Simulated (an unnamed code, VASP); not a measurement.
## Co: VASP beside the unnamed code

INCAR

```
  PREC = Accurate
  ENCUT = 520
  EDIFF = 1E-6
  ISMEAR = -1
  SIGMA = 0.1
  LREAL = False
  LASPH = True
  NELM = 150
  ALGO = Normal
  ISIF = 2
  LWAVE = False
  LCHARG = False
  ISPIN = 2
  MAGMOM = 1.7 1.7 1.7 1.7 1.7
  LORBIT = 11
  LMAXMIX = 4
  LDIPOL = True
  IDIPOL = 3
  DIPOL = 0.5 0.5 0.500
  NBANDS = 34
```

Contents of KPOINTS:

```
Automatic mesh
0
Gamma
  19 19 1
```

POSCAR

```
Co
1.0
    2.4281254785      0.0000000000      0.0000000000
   -1.2140627392      2.1028183479      0.0000000000
    0.0000000000      0.0000000000     20.7609000000
Co
5
Direct
    0.0000000000      0.0000000000      0.3130895453
    0.3333333333      0.6666666667      0.4051002971
    0.0000000000      0.0000000000      0.5000000272
    0.3333333333      0.6666666667      0.5948997275
    0.0000000000      0.0000000000      0.6869104547
```

Input for the unnamed code:

```yaml
crystal:
  lattice:
    - [2.4281254785, 0.0, 0.0]
    - [-1.2140627392, 2.1028183479, 0.0]
    - [0.0, 0.0, 20.7609]
  atoms:
    - { symbol: Co, position: [0.0, 0.0, 0.3130895453], spin: 1.7 }
    - { symbol: Co, position: [0.3333333333, 0.6666666667, 0.4051002971], spin: 1.7 }
    - { symbol: Co, position: [0.0, 0.0, 0.5000000272], spin: 1.7 }
    - { symbol: Co, position: [0.3333333333, 0.6666666667, 0.5948997275], spin: 1.7 }
    - { symbol: Co, position: [0.0, 0.0, 0.6869104547], spin: 1.7 }
magnetization:
  spin_polarized: true
kpoints:
  mp_grid: { grid: [19, 19, 1] }
scf:
  occupations: { method: fermi_dirac, width: 0.1 }
hamiltonian:
  xc: lda
  pseudopotentials: { kind: all_electron, lapw: { basis_error: 0.001 } }
output:
  forces: true
  stress: true
  eigenvalues: true
efield:
  axis: 3
  amplitude: 0
  dipole_correction: true
```

Alike in both runs: task single point; functional LDA; k mesh 19 × 19 × 1; occupations fermi-dirac, width 0.1 eV; collinear spin.

|  | VASP | unnamed code |
| --- | --- | --- |
| version | VASP 6.6.1 | unnamed code |
| potentials or method | VASP PAW LDA potentials, release 64 (Co), cutoff 520 eV | all-electron LAPW, scalar-relativistic |

```tsv
	VASP	unnamed code	unnamed code less VASP
rms of the force components (eV/Å)	0.018	0.003	-0.0150
net moment per atom (μB)	1.52	1.55	+0.034
size of the moment on the site where the two differ most (μB)	1.41	1.49	+0.083
```

LDA's correlation is that of Perdew and Zunger in VASP and of Perdew and Wang (1992) in the unnamed code. Site moments also hang on the region over which each program counts them. Atom by atom the forces differ by 0.015 eV/Å (rms over components). The unnamed code ran all-electron here, and VASP with PAW potentials. The unnamed code's warnings: vacuum density over bound.

How long it took:

- unnamed code: 157 s of wall time on 3 threads of an Intel Xeon Platinum 8488C (Sapphire Rapids), started by `dft run input.yaml --threads 3 --pin off --max-ram 9216MiB --backend cpu --events-out ev --progress --plain --runs-dir out`.

Each time is that of a single run on a host shared with other jobs, which can slow it. A run may also have computed things that aren't shown. The unnamed code was a development build. These times show the scale of the cost.
